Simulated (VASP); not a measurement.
# Ag: single point with r2SCAN

Crystal: Ag.

```
CELL_PARAMETERS angstrom
-1.55255 1.55255 1.59341
1.55255 -1.55255 1.59341
1.55255 1.55255 -1.59341
ATOMIC_POSITIONS crystal
Ag 0.00000 0.00000 0.00000
```

This cell differs from its parent crystal: strain -0.050 along x and y, -0.025 along z.

```json
{
 "Program": "VASP 6.6.1",
 "Task": "single point",
 "Functional": "r2SCAN",
 "Potentials or basis": "VASP PAW PBE potentials, release 64 (Ag)",
 "Cutoff": "520 eV",
 "k mesh": "26 × 26 × 26",
 "Occupations": "gaussian, width 0.15 eV",
 "Spin": "no spin polarisation",
 "Dipole correction": "no",
 "Further INCAR settings": "ALGO = Normal; EDIFF = 1e-06; NBANDS = 12"
}
```

| Item | Value |
| --- | --- |
| Pressure | 18.4 GPa |
| Band gap on the k mesh | zero (an odd number of electrons rules out a gap without spin polarisation) |

Stress tensor (GPa, compression positive):
```
18.14  0.00  0.00
 0.00 18.14  0.00
 0.00  0.00 18.83
```

Levels at points of the mesh, in eV from the Fermi level:
| k point | band 2 | band 3 | band 4 | band 5 | band 6 | band 7 | band 8 | band 9 | band 10 | band 11 |
| --- | --- | --- | --- | --- | --- | --- | --- | --- | --- | --- |
| (0.00, 0.00, 0.00) | -5.79 | -5.79 | -5.65 | -4.22 | -4.06 | 18.73 | 19.23 | 19.23 | 26.58 | 26.62 |
| (0.50, 0.00, 0.00) | -6.65 | -4.27 | -3.97 | -2.88 | -0.37 | 4.86 | 14.40 | 16.39 | 22.27 | 23.88 |
| (0.50, 0.50, 0.00) | -6.81 | -4.08 | -3.92 | -2.85 | -0.19 | 5.15 | 14.00 | 15.71 | 21.80 | 23.18 |
| (0.50, 0.50, 0.50) | -7.54 | -3.21 | -3.16 | -3.16 | 7.01 | 7.85 | 7.85 | 14.38 | 15.24 | 15.29 |

Run time: 8.3 min on 1 thread of AMD EPYC 7R13 Processor (Zen 3), on a shared host, peak memory 0.29 GiB.

Caveat: the cell differs from its parent crystal (strain -0.050 along x and y, -0.025 along z); the cell stands under pressure; the PAW data sets were made with another functional, which shifts forces and pressure a little.
